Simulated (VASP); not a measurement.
# BP in VASP: single point with PBE+D3(BJ)

Aim: the single point of BP with PBE+D3(BJ).

All numbers are computed with VASP 6.6.1; they aren't measurements. Logs are shortened: lines on timing, memory, paths and dates and some standing lists are left out, and cuts for length are marked.

## (1) The cell of the first run

The cell holds a slab with vacuum, 2 atoms: a = 3.291 Å, b = 3.291 Å, c = 22.800 Å, α = 90.00°, β = 90.00°, γ = 120.00°.

## (2) Single point, PBE+D3(BJ)

Input file INCAR:

```
PREC = Accurate
ENCUT = 420
EDIFF = 1E-6
ISMEAR = 0
SIGMA = 0.04
LREAL = F
LASPH = T
NELM = 120
ALGO = Normal
ISIF = 2
LWAVE = F
LCHARG = F
LDIPOL = T
IDIPOL = 3
DIPOL = 0.5 0.5 0.333
GGA = PE
IVDW = 12
NBANDS = 11
GGA_COMPAT = F
NELMDL = -8
```

Input file KPOINTS:

```
regular mesh
0
Gamma
  12 12 1
```

Input file POSCAR:

```
BP
1.0
    3.2912912541      0.0000000000      0.0000000000
   -1.6456456270      2.8503418373      0.0000000000
    0.0000000000      0.0000000000     22.8000000000
B P
1 1
Direct
    0.3333333333      0.6666666667      0.3324513678
    0.6666666667      0.3333333333      0.3327654059
```

Potentials or basis: VASP PAW PBE potentials, release 64 (B, P).

Started as:

```bash
> cat potpaw_PBE.64/B/POTCAR potpaw_PBE.64/P/POTCAR > POTCAR
> mpirun -np 1 vasp_std > vasp.out
```

OUTCAR:

```text
PREC = Accurate
   ENCUT = 420
   EDIFF = 1E-6
   ISMEAR = 0
   LREAL = F
   LASPH = T
   NELM = 120
   ISIF = 2
   GGA = PE
   IVDW = 12
   NELMDL = -8
 IVDW          = 12

 ion  position               nearest neighbor table
   1  0.333  0.667  0.332-   2 1.90   2 1.90   2 1.90
   2  0.667  0.333  0.333-   1 1.90   1 1.90   1 1.90

  LATTYP: Found a hexagonal cell.
 ALAT       =     3.2912912541
 C/A-ratio  =     6.9273723411

  Lattice vectors:

 A1 = (   3.2912912541,   0.0000000000,   0.0000000000)
 A2 = (  -1.6456456270,   2.8503418373,   0.0000000000)
 A3 = (   0.0000000000,   0.0000000000,  22.8000000000)

Analysis of symmetry for initial positions (statically):
=====================================================================
 Subroutine PRICEL returns:
 Original cell was already a primitive cell.

 Routine SETGRP: Setting up the symmetry group for a
 hexagonal supercell.

 Subroutine GETGRP returns: Found  6 space group operations
 (whereof  6 operations were pure point group operations)
 out of a pool of 24 trial point group operations.

The static configuration has the point symmetry C_3v.

Analysis of symmetry for dynamics (positions and initial velocities):
=====================================================================
 Subroutine PRICEL returns:
 Original cell was already a primitive cell.

 Routine SETGRP: Setting up the symmetry group for a
 hexagonal supercell.

 Subroutine GETGRP returns: Found  6 space group operations
 (whereof  6 operations were pure point group operations)
 out of a pool of 24 trial point group operations.

The dynamic configuration has the point symmetry C_3v.

 Subroutine INISYM returns: Found  6 space group operations
 (whereof  6 operations are pure point group operations),
 and found     1 'primitive' translations

----------------------------------------------------------------------------------------

                                     Primitive cell

  volume of cell :     213.8938

  direct lattice vectors                    reciprocal lattice vectors
     3.291291254  0.000000000  0.000000000     0.303832120  0.175417556  0.000000000
    -1.645645627  2.850341837  0.000000000     0.000000000  0.350835113  0.000000000
     0.000000000  0.000000000 22.800000000     0.000000000  0.000000000  0.043859649

  length of vectors
     3.291291254  3.291291254 22.800000000     0.350835113  0.350835113  0.043859649

  position of ions in fractional coordinates (direct lattice)
     0.333333333  0.666666667  0.332451368
     0.666666667  0.333333333  0.332765406

  ion indices of the primitive-cell ions
   primitive index   ion index
                 1           1
                 2           2

----------------------------------------------------------------------------------------

 KPOINTS: regular mesh

Automatic generation of k-mesh.
 Grid dimensions read from file:
 generate k-points for:   12   12    1

 Generating k-lattice:

  Cartesian coordinates                     Fractional coordinates (reciprocal lattice)
     0.025319343  0.014618130  0.000000000     0.083333333  0.000000000  0.000000000
     0.000000000  0.029236259  0.000000000     0.000000000  0.083333333  0.000000000
     0.000000000  0.000000000  0.043859649     0.000000000  0.000000000  1.000000000

  Length of vectors
     0.029236259  0.029236259  0.043859649

  Shift w.r.t. Gamma in fractional coordinates (k-lattice)
     0.000000000  0.000000000  0.000000000

 Subroutine IBZKPT returns following result:
 ===========================================

 Found     19 irreducible k-points:

 Following reciprocal coordinates:
            Coordinates               Weight
  0.000000  0.000000  0.000000      1.000000
  0.083333  0.000000  0.000000      6.000000
  0.166667 -0.000000  0.000000      6.000000
  0.250000  0.000000  0.000000      6.000000
  0.333333  0.000000  0.000000      6.000000
  0.416667  0.000000  0.000000      6.000000
[... 11 lines left out ...]
  0.333333  0.250000  0.000000     12.000000
  0.333333  0.333333  0.000000      2.000000
   k-points           NKPTS =     19   k-points in BZ     NKDIM =     19   number of bands    NBANDS=     11
   number of dos      NEDOS =    301   number of ions     NIONS =      2
   total plane-waves  NPLWV =  92160
   dimension x,y,z NGX =    24 NGY =   24 NGZ =  160
   dimension x,y,z NGXF=    48 NGYF=   48 NGZF=  320
   ions per type =               1   1
   NGX,Y,Z   is equivalent  to a cutoff of  12.12, 12.12, 11.67 a.u.
   NGXF,Y,Z  is equivalent  to a cutoff of  24.25, 24.25, 23.33 a.u.
 SYSTEM =  unknown system
   PREC   = accura    normal or accurate (medium, high low for compatibility)
   ISTART =      0    job   : 0-new  1-cont  2-samecut
   ICHARG =      2    charge: 1-file 2-atom 10-const
   ISPIN  =      1    spin polarized calculation?
   LNONCOLLINEAR =      F non collinear calculations
   LSORBIT =      F    spin-orbit coupling
   LASPH  =      T    aspherical Exc in radial PAW
   ENCUT  =  420.0 eV  30.87 Ry    5.56 a.u.   5.50  5.50 38.10*2*pi/ulx,y,z
   NELM   =    120;   NELMIN=  2; NELMDL= -8     # of ELM steps
   EDIFF  = 0.1E-05   stopping-criterion for ELM
   LREAL  =      F    real-space projection
   EDIFFG = 0.1E-04   stopping-criterion for IOM
   NSW    =      0    number of steps for IOM
   IBRION =     -1    ionic relax: 0-MD 1-quasi-New 2-CG
   NFREE  =      0    steps in history (QN), initial steepest desc. (CG)
   ISIF   =      2    stress and relaxation
   ISYM   =      2    0-nonsym 1-usesym 2-fastsym
   POTIM  = 0.5000    time-step for ionic-motion
   TEBEG  =    0.0;   TEEND  =   0.0 temperature during run
   PSTRESS=    0.0 pullay stress
   NELECT =       8.0000    total number of electrons
   NUPDOWN=      -1.0000    fix difference up-down
   EMIN   =  10.00;   EMAX   =-10.00  energy-range for DOS
   EFERMI =   0.00;   METHOD = LEGACY
   ISMEAR =     0;   SIGMA  =   0.04  broadening in eV -4-tet -1-fermi 0-gaus
   EFERMI_NEDOS =   21; number of points for ismear=-14 and -15
   IALGO  =     38    algorithm
   IMIX   =      4    mixing-type and parameters
     AMIX     =   0.40;   BMIX     =  1.00
     AMIX_MAG =   1.60;   BMIX_MAG =  1.00
  volume/ion in A,a.u.               =     106.95       721.71
  Fermi-wavevector in a.u.,A,eV,Ry     =   0.547485  1.034596  4.078206  0.299740
  Thomas-Fermi vector in A             =   1.577756
   LORBIT       =      0    0 simple, 1 ext, 2 COOP (PROOUT), +10 PAW based schemes
   GGA     = PE    functional components
   LHFCALC =     F    Hartree Fock is set to
   AEXX    =    0.0000 exact exchange contribution
   IVDW    =    12    specifies the selected vdW correction
   LEPSILON=     F    determine dielectric tensor
   LRPA    =     F    only Hartree local field effects (RPA)
 non-spin polarized calculation
 Gauss-broadening in eV      SIGMA  =   0.04
  energy-cutoff  :      420.00
  volume of cell :      213.89
 maximum number of plane-waves:      4263
 NGX is ok and might be reduce to    24
   NGX = 11   NGY = 11   NGZ = 77

 dipolmoment           0.000000      0.000000      0.000066 electrons x Angstroem

 number of electron       7.9999999 magnetization

 dipolmoment           0.000000      0.000000     -0.000070 electrons x Angstroem

 Free energy of the ion-electron system (eV)
  ---------------------------------------------------
  ext. energy  EPLUGINS =         0.00000000
  ---------------------------------------------------
  free energy    TOTEN  =       -12.11341095 eV

  energy without entropy =      -12.11341095  energy(sigma->0) =      -12.11341095

 E-fermi :  -3.6922     XC(G=0):  -1.8625

 val. band max:       -3.8749624239   @ k =   0.3333   0.3333   0.0000
 cond. band min:      -2.9007075847   @ k =   0.3333   0.3333   0.0000
 fundamental gap:      0.9742548392
 Fermi energy:        -3.6922411803

 k-point     1 :       0.0000    0.0000    0.0000
  band No.  band energies     occupation
      1     -17.1631      2.00000
      2      -7.7009      2.00000
      3      -5.5406      2.00000
      4      -5.5406      2.00000
      5       0.0230      0.00000
      6       0.6087      0.00000
      7       0.6087      0.00000
      8       0.9188      0.00000
      9       1.1403      0.00000
     10       1.4553      0.00000
     11       2.1455      0.00000

 k-point     2 :       0.0833    0.0000    0.0000
  band No.  band energies     occupation
      1     -17.0634      2.00000
      2      -7.5931      2.00000
      3      -6.0764      2.00000
      4      -5.7301      2.00000
      5       0.1106      0.00000
      6       0.3982      0.00000
      7       1.0125      0.00000
      8       1.2658      0.00000
      9       1.4904      0.00000
     10       1.6184      0.00000
     11       2.2718      0.00000

 k-point     3 :       0.1667   -0.0000    0.0000
  band No.  band energies     occupation
      1     -16.7675      2.00000
      2      -7.3125      2.00000
      3      -7.2724      2.00000
      4      -6.1704      2.00000
      5      -0.1191      0.00000
      6       0.5819      0.00000
      7       1.6392      0.00000
      8       1.9551      0.00000
      9       2.0907      0.00000
     10       2.4898      0.00000
     11       2.6768      0.00000
[... 197 lines left out ...]
 k-point    18 :       0.3333    0.2500    0.0000
  band No.  band energies     occupation
      1     -14.2246      2.00000
      2     -11.5189      2.00000
      3      -9.4233      2.00000
      4      -4.3050      2.00000
      5      -2.4978      0.00000
      6       2.2754      0.00000
      7       2.9109      0.00000
      8       3.9950      0.00000
      9       4.9072      0.00000
     10       5.9452      0.00000
     11       6.1646      0.00000

 k-point    19 :       0.3333    0.3333    0.0000
  band No.  band energies     occupation
      1     -14.0003      2.00000
      2     -11.6021      2.00000
      3      -9.7971      2.00000
      4      -3.8750      2.00000
      5      -2.9007      0.00000
      6       2.5868      0.00000
      7       3.1199      0.00000
      8       4.4350      0.00000
      9       5.1575      0.00000
     10       6.4528      0.00000
     11       6.4648      0.00000

------------------------ aborting loop because EDIFF is reached ----------------------------------------

 vacuum level on the upper side and lower side of the slab       (xc-potential included)        -0.009        -0.007

 Edisp (eV)   -0.24350

 E8    (eV) :    -0.0959

  FORCE on cell =-STRESS in cart. coord.  units (eV):
  Direction    XX          YY          ZZ          XY          YZ          ZX
  --------------------------------------------------------------------------------------
  -------------------------------------------------------------------------------------
  Total      -2.59600    -2.59600    -0.00455    -0.00000     0.00000     0.00000
  in kB     -19.44543   -19.44543    -0.03406    -0.00000     0.00000     0.00000
  external pressure =      -12.97 kB  Pullay stress =        0.00 kB

 VOLUME and BASIS-vectors are now :
 -----------------------------------------------------------------------------
  energy-cutoff  :      420.00
  volume of cell :      213.89
      direct lattice vectors                 reciprocal lattice vectors
     3.291291254  0.000000000  0.000000000     0.303832120  0.175417556  0.000000000
    -1.645645627  2.850341837  0.000000000     0.000000000  0.350835113  0.000000000
     0.000000000  0.000000000 22.800000000     0.000000000  0.000000000  0.043859649

 POSITION                                       TOTAL-FORCE (eV/Angst)
 -----------------------------------------------------------------------------------
     -0.00000      1.90023      7.57989         0.000000      0.000000      0.020978
      1.64565      0.95011      7.58705        -0.000000      0.000000     -0.020978
 -----------------------------------------------------------------------------------
    total drift:                               -0.000000      0.000000     -0.000040

  FREE ENERGIE OF THE ION-ELECTRON SYSTEM (eV)
  ---------------------------------------------------
  free  energy   TOTEN  =       -12.3569124092 eV

  energy  without entropy=      -12.3569124092  energy(sigma->0) =      -12.35691241

 vacuum level on the upper side and lower side of the slab         1.359         1.360
```

Wall time 92 s (1 thread of Intel Xeon 8259CL, shared host); peak memory 0.29 GiB.

Results:

| Quantity | Value |
| --- | --- |
| Free energy | -12.3569 eV |
| Largest force | 0.021 eV/Å |
| Band gap on the k mesh | 0.97 eV |
| Dispersion energy per atom | -0.122 eV |

Forces on the atoms (eV/Å):
```
B    0.000  0.000  0.021
P    0.000  0.000 -0.021
```
